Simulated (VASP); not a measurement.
# WSe2 in VASP: single point with PBEsol+D3(BJ)

Aim: the single point of WSe2 with PBEsol+D3(BJ).

Everything below comes from runs of VASP 6.6.1. Logs are shortened: lines on timing, memory, paths and dates and some standing lists are left out, and cuts for length are marked.

### 1 The cell of the first run

The cell holds a slab with vacuum, 3 atoms: a = 3.292 Å, b = 3.292 Å, c = 25.040 Å, α = 90.00°, β = 90.00°, γ = 120.00°.

### 2 Single point, PBEsol+D3(BJ)

File INCAR:

```
SYSTEM = WSe2
PREC = Accurate ; ENCUT = 400
EDIFF = 1E-6 ; ISMEAR = 0
SIGMA = 0.04 ; LREAL = .False.
LASPH = .True. ; NELM = 120
ALGO = Normal ; ISIF = 2
LWAVE = .False. ; LCHARG = .False.
LDIPOL = .True. ; IDIPOL = 3
DIPOL = 0.5 0.5 0.361 ; GGA = PS
IVDW = 12 ; NBANDS = 20
GGA_COMPAT = .False. ; NELMDL = -8
```

File KPOINTS:

```
Automatic mesh
0
Gamma
  12 12 1
  0 0 0
```

File POSCAR:

```
WSe2
1.0
    3.2924392197      0.0000000000      0.0000000000
   -1.6462196099      2.8513360047      0.0000000000
    0.0000000000      0.0000000000     25.0400000000
Se W
2 1
Direct
    0.6666666667      0.3333333333      0.2947146516
    0.6666666667      0.3333333333      0.4272523722
    0.3333333333      0.6666666667      0.3610195636
```

Potentials or basis: VASP PAW PBE potentials, release 64 (Se, W_sv).

The run is started by

```sh
$ cat potpaw_PBE.64/Se/POTCAR potpaw_PBE.64/W_sv/POTCAR > POTCAR
$ mpirun -np 1 vasp_std > vasp.out
```

OUTCAR:

```text
SYSTEM = WSe2
   PREC = Accurate
   ENCUT = 400
   EDIFF = 1E-6
   ISMEAR = 0
   LREAL = .False.
   LASPH = .True.
   NELM = 120
   ISIF = 2
   GGA = PS
   IVDW = 12
   NELMDL = -8
 IVDW          = 12

 ion  position               nearest neighbor table
   1  0.667  0.333  0.295-   3 2.52   3 2.52   3 2.52
   2  0.667  0.333  0.427-   3 2.52   3 2.52   3 2.52
   3  0.333  0.667  0.361-   2 2.52   2 2.52   2 2.52   1 2.52   1 2.52   1 2.52

  LATTYP: Found a hexagonal cell.
 ALAT       =     3.2924392197
 C/A-ratio  =     7.6053036454

  Lattice vectors:

 A1 = (   3.2924392197,   0.0000000000,   0.0000000000)
 A2 = (  -1.6462196099,   2.8513360047,   0.0000000000)
 A3 = (   0.0000000000,   0.0000000000,  25.0400000000)

Analysis of symmetry for initial positions (statically):
=====================================================================
 Subroutine PRICEL returns:
 Original cell was already a primitive cell.

 Routine SETGRP: Setting up the symmetry group for a
 hexagonal supercell.

 Subroutine GETGRP returns: Found  6 space group operations
 (whereof  6 operations were pure point group operations)
 out of a pool of 24 trial point group operations.

The static configuration has the point symmetry C_3v.

Analysis of symmetry for dynamics (positions and initial velocities):
=====================================================================
 Subroutine PRICEL returns:
 Original cell was already a primitive cell.

 Routine SETGRP: Setting up the symmetry group for a
 hexagonal supercell.

 Subroutine GETGRP returns: Found  6 space group operations
 (whereof  6 operations were pure point group operations)
 out of a pool of 24 trial point group operations.

The dynamic configuration has the point symmetry C_3v.

 Subroutine INISYM returns: Found  6 space group operations
 (whereof  6 operations are pure point group operations),
 and found     1 'primitive' translations

----------------------------------------------------------------------------------------

                                     Primitive cell

  volume of cell :     235.0718

  direct lattice vectors                    reciprocal lattice vectors
     3.292439220  0.000000000  0.000000000     0.303726184  0.175356394  0.000000000
    -1.646219610  2.851336005  0.000000000     0.000000000  0.350712788  0.000000000
     0.000000000  0.000000000 25.040000000     0.000000000  0.000000000  0.039936102

  length of vectors
     3.292439220  3.292439220 25.040000000     0.350712788  0.350712788  0.039936102

  position of ions in fractional coordinates (direct lattice)
     0.666666667  0.333333333  0.294714652
     0.666666667  0.333333333  0.427252372
     0.333333333  0.666666667  0.361019564

  ion indices of the primitive-cell ions
   primitive index   ion index
                 1           1
                 2           2
                 3           3

----------------------------------------------------------------------------------------

 KPOINTS: Automatic mesh

Automatic generation of k-mesh.
 Grid dimensions read from file:
 generate k-points for:   12   12    1

 Generating k-lattice:

  Cartesian coordinates                     Fractional coordinates (reciprocal lattice)
     0.025310515  0.014613033  0.000000000     0.083333333  0.000000000  0.000000000
     0.000000000  0.029226066  0.000000000     0.000000000  0.083333333  0.000000000
     0.000000000  0.000000000  0.039936102     0.000000000  0.000000000  1.000000000

  Length of vectors
     0.029226066  0.029226066  0.039936102

  Shift w.r.t. Gamma in fractional coordinates (k-lattice)
     0.000000000  0.000000000  0.000000000

 Subroutine IBZKPT returns following result:
 ===========================================

 Found     19 irreducible k-points:

 Following reciprocal coordinates:
            Coordinates               Weight
  0.000000  0.000000  0.000000      1.000000
  0.083333 -0.000000  0.000000      6.000000
  0.166667  0.000000  0.000000      6.000000
  0.250000  0.000000  0.000000      6.000000
  0.333333  0.000000  0.000000      6.000000
  0.416667  0.000000  0.000000      6.000000
[... 11 lines left out ...]
  0.333333  0.250000  0.000000     12.000000
  0.333333  0.333333  0.000000      2.000000
   k-points           NKPTS =     19   k-points in BZ     NKDIM =     19   number of bands    NBANDS=     20
   number of dos      NEDOS =    301   number of ions     NIONS =      3
   total plane-waves  NPLWV =  96768
   dimension x,y,z NGX =    24 NGY =   24 NGZ =  168
   dimension x,y,z NGXF=    48 NGYF=   48 NGZF=  336
   ions per type =               2   1
   NGX,Y,Z   is equivalent  to a cutoff of  12.12, 12.12, 11.15 a.u.
   NGXF,Y,Z  is equivalent  to a cutoff of  24.24, 24.24, 22.31 a.u.
 SYSTEM =  WSe2
   PREC   = accura    normal or accurate (medium, high low for compatibility)
   ISTART =      0    job   : 0-new  1-cont  2-samecut
   ICHARG =      2    charge: 1-file 2-atom 10-const
   ISPIN  =      1    spin polarized calculation?
   LNONCOLLINEAR =      F non collinear calculations
   LSORBIT =      F    spin-orbit coupling
   LASPH  =      T    aspherical Exc in radial PAW
   ENCUT  =  400.0 eV  29.40 Ry    5.42 a.u.   5.37  5.37 40.83*2*pi/ulx,y,z
   NELM   =    120;   NELMIN=  2; NELMDL= -8     # of ELM steps
   EDIFF  = 0.1E-05   stopping-criterion for ELM
   LREAL  =      F    real-space projection
   EDIFFG = 0.1E-04   stopping-criterion for IOM
   NSW    =      0    number of steps for IOM
   IBRION =     -1    ionic relax: 0-MD 1-quasi-New 2-CG
   NFREE  =      0    steps in history (QN), initial steepest desc. (CG)
   ISIF   =      2    stress and relaxation
   ISYM   =      2    0-nonsym 1-usesym 2-fastsym
   POTIM  = 0.5000    time-step for ionic-motion
   TEBEG  =    0.0;   TEEND  =   0.0 temperature during run
   PSTRESS=    0.0 pullay stress
   NELECT =      26.0000    total number of electrons
   NUPDOWN=      -1.0000    fix difference up-down
   EMIN   =  10.00;   EMAX   =-10.00  energy-range for DOS
   EFERMI =   0.00;   METHOD = LEGACY
   ISMEAR =     0;   SIGMA  =   0.04  broadening in eV -4-tet -1-fermi 0-gaus
   EFERMI_NEDOS =   21; number of points for ismear=-14 and -15
   IALGO  =     38    algorithm
   IMIX   =      4    mixing-type and parameters
     AMIX     =   0.40;   BMIX     =  1.00
     AMIX_MAG =   1.60;   BMIX_MAG =  1.00
  volume/ion in A,a.u.               =      78.36       528.78
  Fermi-wavevector in a.u.,A,eV,Ry     =   0.785837  1.485017  8.402138  0.617540
  Thomas-Fermi vector in A             =   1.890254
   LORBIT       =      0    0 simple, 1 ext, 2 COOP (PROOUT), +10 PAW based schemes
   GGA     = PS    functional components
   LHFCALC =     F    Hartree Fock is set to
   AEXX    =    0.0000 exact exchange contribution
   IVDW    =    12    specifies the selected vdW correction
   LEPSILON=     F    determine dielectric tensor
   LRPA    =     F    only Hartree local field effects (RPA)
 non-spin polarized calculation
 Gauss-broadening in eV      SIGMA  =   0.04
  energy-cutoff  :      400.00
  volume of cell :      235.07
 maximum number of plane-waves:      4317
 NGX is ok and might be reduce to    24
   NGX = 11   NGY = 11   NGZ = 81

 dipolmoment           0.000000      0.000000     -0.000000 electrons x Angstroem

 number of electron      25.9999996 magnetization

 dipolmoment           0.000000      0.000000      0.000088 electrons x Angstroem

 Free energy of the ion-electron system (eV)
  ---------------------------------------------------
  ext. energy  EPLUGINS =         0.00000000
  ---------------------------------------------------
  free energy    TOTEN  =       -23.23002260 eV

  energy without entropy =      -23.23002260  energy(sigma->0) =      -23.23002260

 E-fermi :  -2.1297     XC(G=0):  -3.2149

 val. band max:       -2.3346568149   @ k =   0.3333   0.3333   0.0000
 cond. band min:      -0.7466449522   @ k =   0.3333   0.3333   0.0000
 fundamental gap:      1.5880118628
 Fermi energy:        -2.1297145576

 k-point     1 :       0.0000    0.0000    0.0000
  band No.  band energies     occupation
      1     -76.2914      2.00000
      2     -40.5423      2.00000
      3     -40.4159      2.00000
      4     -40.4159      2.00000
      5     -17.1828      2.00000
      6     -15.8545      2.00000
[... 12 lines left out ...]
     19       2.5540      0.00000
     20       2.8554      0.00000

 k-point     2 :       0.0833   -0.0000    0.0000
  band No.  band energies     occupation
      1     -76.2907      2.00000
      2     -40.5392      2.00000
      3     -40.4318      2.00000
      4     -40.4196      2.00000
      5     -17.0770      2.00000
      6     -15.8030      2.00000
[... 12 lines left out ...]
     19       2.6916      0.00000
     20       3.0700      0.00000

 k-point     3 :       0.1667    0.0000    0.0000
  band No.  band energies     occupation
      1     -76.2889      2.00000
      2     -40.5309      2.00000
      3     -40.4752      2.00000
      4     -40.4298      2.00000
      5     -16.7740      2.00000
      6     -15.6558      2.00000
[... 12 lines left out ...]
     19       3.0807      0.00000
     20       3.5095      0.00000

 k-point     4 :       0.2500    0.0000    0.0000
  band No.  band energies     occupation
      1     -76.2863      2.00000
      2     -40.5338      2.00000
      3     -40.5194      2.00000
      4     -40.4436      2.00000
      5     -16.3182      2.00000
      6     -15.4368      2.00000
[... 314 lines left out ...]
 k-point    18 :       0.3333    0.2500    0.0000
  band No.  band energies     occupation
      1     -76.2802      2.00000
      2     -40.6092      2.00000
      3     -40.5385      2.00000
      4     -40.4923      2.00000
      5     -14.9514      2.00000
      6     -14.7849      2.00000
[... 12 lines left out ...]
     19       4.8026      0.00000
     20       6.1434      0.00000

 k-point    19 :       0.3333    0.3333    0.0000
  band No.  band energies     occupation
      1     -76.2798      2.00000
      2     -40.5914      2.00000
      3     -40.5660      2.00000
      4     -40.4907      2.00000
      5     -14.8618      2.00000
      6     -14.7382      2.00000
[... 12 lines left out ...]
     19       4.1362      0.00000
     20       6.3937      0.00000

------------------------ aborting loop because EDIFF is reached ----------------------------------------

 vacuum level on the upper side and lower side of the slab       (xc-potential included)        -0.006        -0.008

 Edisp (eV)   -0.85057

 E8    (eV) :    -0.5932

  FORCE on cell =-STRESS in cart. coord.  units (eV):
  Direction    XX          YY          ZZ          XY          YZ          ZX
  --------------------------------------------------------------------------------------
  -------------------------------------------------------------------------------------
  Total      -1.23059    -1.23059     0.26265     0.00000     0.00000     0.00000
  in kB      -8.38735    -8.38735     1.79013     0.00000     0.00000     0.00000
  external pressure =       -4.99 kB  Pullay stress =        0.00 kB

 VOLUME and BASIS-vectors are now :
 -----------------------------------------------------------------------------
  energy-cutoff  :      400.00
  volume of cell :      235.07
      direct lattice vectors                 reciprocal lattice vectors
     3.292439220  0.000000000  0.000000000     0.303726184  0.175356394  0.000000000
    -1.646219610  2.851336005  0.000000000     0.000000000  0.350712788  0.000000000
     0.000000000  0.000000000 25.040000000     0.000000000  0.000000000  0.039936102

 POSITION                                       TOTAL-FORCE (eV/Angst)
 -----------------------------------------------------------------------------------
      1.64622      0.95045      7.37965        -0.000000      0.000000     -0.075171
      1.64622      0.95045     10.69840        -0.000000      0.000000      0.102003
     -0.00000      1.90089      9.03993         0.000000     -0.000000     -0.026832
 -----------------------------------------------------------------------------------
    total drift:                                0.000000     -0.000000      0.000243

  FREE ENERGIE OF THE ION-ELECTRON SYSTEM (eV)
  ---------------------------------------------------
  free  energy   TOTEN  =       -24.0805970367 eV

  energy  without entropy=      -24.0805970367  energy(sigma->0) =      -24.08059704

 vacuum level on the upper side and lower side of the slab         2.832         2.831
```

It took 3.7 min on 1 thread of Intel Xeon 8481C, shared host; peak memory 0.33 GiB.

Results:

- Free energy: -24.0806 eV
- Largest force: 0.102 eV/Å
- Band gap on the k mesh: 1.59 eV
- Dispersion energy per atom: -0.284 eV

Forces on the atoms (eV/Å):
```
Se   0.000  0.000 -0.075
Se   0.000  0.000  0.102
W    0.000  0.000 -0.027
```

Caveat: the PAW data sets were made with another functional, which shifts forces and pressure a little; spin-orbit coupling is left out, which moves the levels of the heavy elements.
